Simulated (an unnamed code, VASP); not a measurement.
One calculation of Y2P, two programs

```
CELL_PARAMETERS angstrom
1.91171 1.10373 5.77385
-1.91171 1.10373 5.77385
0.00000 -2.20745 5.77385
ATOMIC_POSITIONS crystal
Y 0.75000 0.75000 0.75000
Y 0.25000 0.25000 0.25000
P 0.00000 0.00000 0.00000
```

Alike in both runs: task relaxation of cell and atoms; functional PBE; k mesh 6 × 6 × 6; occupations gaussian, width 0.1 eV; no spin polarisation.

|  | VASP | unnamed code |
| --- | --- | --- |
| version | VASP 6.6.1 | unnamed code |
| potentials or method | VASP PAW PBE potentials, release 64 (Y_sv, P) | scalar-relativistic, plane waves, PAW |
| plane-wave cutoff (eV) | 500 | 420 |
| valence electrons in the cell | 27 | 27 |

|  | VASP | unnamed code | unnamed code less VASP |
| --- | --- | --- | --- |
| gap on the k mesh at the Fermi level, each at its own relaxed structure (eV) | none | none | - |
| relaxed volume (Å³/atom) | 27.47 | 27.64 | +0.165 |
| relaxed length of the cell vector where the two differ most in proportion (Å) | 6.614 | 6.607 | -0.0068 |

A gap of «none» marks a metal or a gap that the smearing closes.

Time and hardware:

|  | VASP | unnamed code |
| --- | --- | --- |
| wall time | not given | 16 s |
| run on | 1 core | 1 thread |
| processor | Intel Xeon 8259CL | Arm Neoverse V1 |
| launch command | `mpirun -np 1 vasp_std > vasp.out` | `dft run input.yaml --threads 1 --pin off --max-ram 2560MiB --backend cpu --events-out ev --progress --plain --runs-dir out` |

Each time is that of a single run on a host shared with other jobs, which can slow it. The unnamed code's time covers its whole relaxation, of 6 steps. The unnamed code was a development build.
